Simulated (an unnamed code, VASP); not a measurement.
# Al12H: VASP beside the unnamed code

INCAR

```
SYSTEM = Al12H
PREC = Accurate
ENCUT = 520
EDIFF = 1E-6
ISMEAR = 0
SIGMA = 0.1
LREAL = .FALSE.
LASPH = .TRUE.
NELM = 100
ALGO = Normal
ISIF = 2
LWAVE = .FALSE.
LCHARG = .FALSE.
LDIPOL = .TRUE.
IDIPOL = 3
DIPOL = 0.5 0.5 0.302
GGA = PS
NBANDS = 30
```

The input KPOINTS:

```
Automatic mesh
0
G
  5 5 1
  0 0 0
```

Contents of POSCAR:

```
Al12H
1.0
    5.6788540124      0.0000000000      0.0000000000
    0.0000000000      5.6788540124      0.0000000000
    0.0000000000      0.0000000000     21.1413451746
Al H
12 1
Direct
    0.2500000000      0.2500000000      0.1892027195
    0.2500000000      0.7500000000      0.1892027195
    0.7500000000      0.2500000000      0.1892027195
    0.7500000000      0.7500000000      0.1892027195
    0.0000000000      0.0000000000      0.2870821533
    0.0000000000      0.5000000000      0.2870821533
    0.5000000000      0.0000000000      0.2870821533
    0.5000000000      0.5000000000      0.2870821533
    0.2500000000      0.2500000000      0.3850911618
    0.2500000000      0.7500000000      0.3850911618
    0.7500000000      0.2500000000      0.3850911618
    0.7500000000      0.7500000000      0.3850911618
    0.5000000000      0.5000000000      0.4830035691
```

Input for the unnamed code:

```yaml
crystal:
  lattice:
    - [5.6788540124, 0.0, 0.0]
    - [0.0, 5.6788540124, 0.0]
    - [0.0, 0.0, 21.1413451746]
  atoms:
    - { symbol: Al, position: [0.25, 0.25, 0.1892027195] }
    - { symbol: Al, position: [0.25, 0.75, 0.1892027195] }
    - { symbol: Al, position: [0.75, 0.25, 0.1892027195] }
    - { symbol: Al, position: [0.75, 0.75, 0.1892027195] }
    - { symbol: Al, position: [0.0, 0.0, 0.2870821533] }
    - { symbol: Al, position: [0.0, 0.5, 0.2870821533] }
    - { symbol: Al, position: [0.5, 0.0, 0.2870821533] }
    - { symbol: Al, position: [0.5, 0.5, 0.2870821533] }
    - { symbol: Al, position: [0.25, 0.25, 0.3850911618] }
    - { symbol: Al, position: [0.25, 0.75, 0.3850911618] }
    - { symbol: Al, position: [0.75, 0.25, 0.3850911618] }
    - { symbol: Al, position: [0.75, 0.75, 0.3850911618] }
    - { symbol: H, position: [0.5, 0.5, 0.4830035691] }
basis:
  ecutwfc: 420
kpoints:
  mp_grid: { grid: [5, 5, 1] }
hamiltonian:
  xc: pbesol
scf:
  occupations: { method: gaussian, width: 0.1 }
output:
  forces: true
  eigenvalues: true
efield:
  axis: 3
  dipole_correction: true
  ramp_width: 0.04
```

Alike in both runs: task single point; functional PBEsol; k mesh 5 × 5 × 1; occupations gaussian, width 0.1 eV; no spin polarisation.

|  | VASP | unnamed code |
| --- | --- | --- |
| version | VASP 6.6.1 | unnamed code |
| potentials or method | VASP PAW PBE potentials, release 64 (Al, H) | scalar-relativistic, plane waves, PAW |
| plane-wave cutoff (eV) | 520 | 420 |
| valence electrons in the cell | 37 | 37 |

|  | VASP | unnamed code | unnamed code less VASP |
| --- | --- | --- | --- |
| gap on the k mesh at the Fermi level (eV) | none | none | - |
| rms of the force components (eV/Å) | 0.233 | 0.233 | -0.0003 |

VASP's potentials were made for PBE, not for PBEsol. Atom by atom the forces differ by 0.001 eV/Å (rms over components). A gap of «none» marks a metal or a gap that the smearing closes.

Cost of the runs:

- unnamed code: 11 s of wall time on 1 thread of an Intel Xeon Platinum 8259CL (Skylake/Cascade Lake), started by `dft run input.yaml --threads 1 --pin off --max-ram 3072MiB --backend cpu --events-out ev --progress --plain --runs-dir out`.

Each time is that of a single run on a shared host, so it is rough. A run may also have computed things that aren't shown. The unnamed code was a development build. These times show the scale of the cost.
